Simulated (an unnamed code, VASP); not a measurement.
# BN in VASP and in the unnamed code

```
B N
1.0
     0.02088    1.78394    1.78394
     1.78394    0.02088    1.78394
     1.78394    1.78394    0.02088
B N
1 1
Direct
  0.00022 0.00022 0.00022
  0.24978 0.24978 0.24978
```

Change from the starting cell: strained cell.

Alike in both runs: functional LDA; k mesh 9 × 9 × 9; occupations gaussian, width 0.02 eV; no spin polarisation.

The unnamed code relaxed the structure, and its values are those at the end. VASP's run is a single point on that final structure, the one shown.

|  | VASP | unnamed code |
| --- | --- | --- |
| version | VASP 6.6.1 | unnamed code |
| potentials or method | VASP PAW LDA potentials, release 64 (B_h, N_h) | scalar-relativistic, plane waves, PAW |
| plane-wave cutoff (eV) | 1330 | 420 |
| valence electrons in the cell | 8 | 8 |

VASP gave:

| Item | Value |
| --- | --- |
| gap on the k mesh at the Fermi level (eV) | 4.53 |
| least direct gap on the mesh (eV) | 8.55 |
| pressure (GPa) | 12.9 |

Q: Estimate the unnamed code's values.

A: gap on the k mesh at the Fermi level (eV): 4.53; least direct gap on the mesh (eV): 8.55; pressure (GPa): 11.8.

The unnamed code warns that its potentials were made for another functional, while VASP's fit it. LDA's correlation is that of Perdew and Zunger in VASP and of Perdew and Wang (1992) in the unnamed code. The unnamed code's warnings: stress scf threshold loose.

Run times:

|  | VASP | unnamed code |
| --- | --- | --- |
| wall time | not given | 0.51 s |
| run on | 1 core | 4 threads |
| processor | AMD EPYC 7R43 (Zen 3) | Intel Xeon 6975P-C (Granite Rapids) |
| launch command | `mpirun -np 1 vasp_std > vasp.out` | `dft run input.yaml --threads 4 --pin off --max-ram 10240MiB --backend cpu --events-out ev --progress --plain --runs-dir out` |

Each time is that of a single run on a shared host, so it is rough. The unnamed code's time covers its whole relaxation, of 2 steps. The unnamed code was a development build. These times show the scale of the cost.
